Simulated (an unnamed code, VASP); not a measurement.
Two plane-wave programs on GeSe

```
Ge Se
1.0
    10.67377    0.00000    0.00000
     0.00000    3.79797    0.00000
     0.00000    0.00000    4.34053
Ge Se
4 4
Cartesian
  1.2496 0.9495 0.4861
  9.4242 2.8485 3.8544
  4.0873 2.8485 2.6564
  6.5864 0.9495 1.6841
  9.1287 0.9495 2.1354
  1.5451 2.8485 2.2051
  6.8820 2.8485 -0.0348
  3.7918 0.9495 0.0348
```

Change from the starting cell: volume scaled by 0.96, ions relaxed.

Alike in both runs: functional PBE; k mesh 4 × 11 × 10; occupations fermi-dirac, width 0.02 eV; no spin polarisation.

The unnamed code relaxed the structure, and its values are those at the end. VASP's run is a single point on that final structure, the one shown.

|  | VASP | unnamed code |
| --- | --- | --- |
| version | VASP 6.6.1 | unnamed code |
| potentials or method | VASP PAW PBE potentials, release 64 (Ge_d, Se) | plane-wave PAW, scalar-relativistic |
| plane-wave cutoff (eV) | 500 | 420 |
| valence electrons in the cell | 80 | 120 |

```csv
,VASP,unnamed code,unnamed code less VASP
pressure (GPa),3.5,3.5,-0.04
rms of the force components (eV/Å),0.017,0.011,-0.0063
```

VASP's potentials hold 80 valence electrons a cell and the unnamed code's 120, so a difference there can come from the potentials and not from the codes. The unnamed code's warnings: stress scf threshold loose.

Cost of the runs:

- unnamed code: 237 s of wall time on 1 thread of an Intel Xeon 6975P-C (Granite Rapids), started by `dft run input.yaml --threads 1 --pin off --max-ram 3072MiB --backend cpu --events-out ev --progress --plain --runs-dir out`.

Each run was timed once on a host shared with other jobs, which can slow it. The unnamed code's time covers its whole relaxation, of 4 steps. The unnamed code was a development build. These times show the scale of the cost.
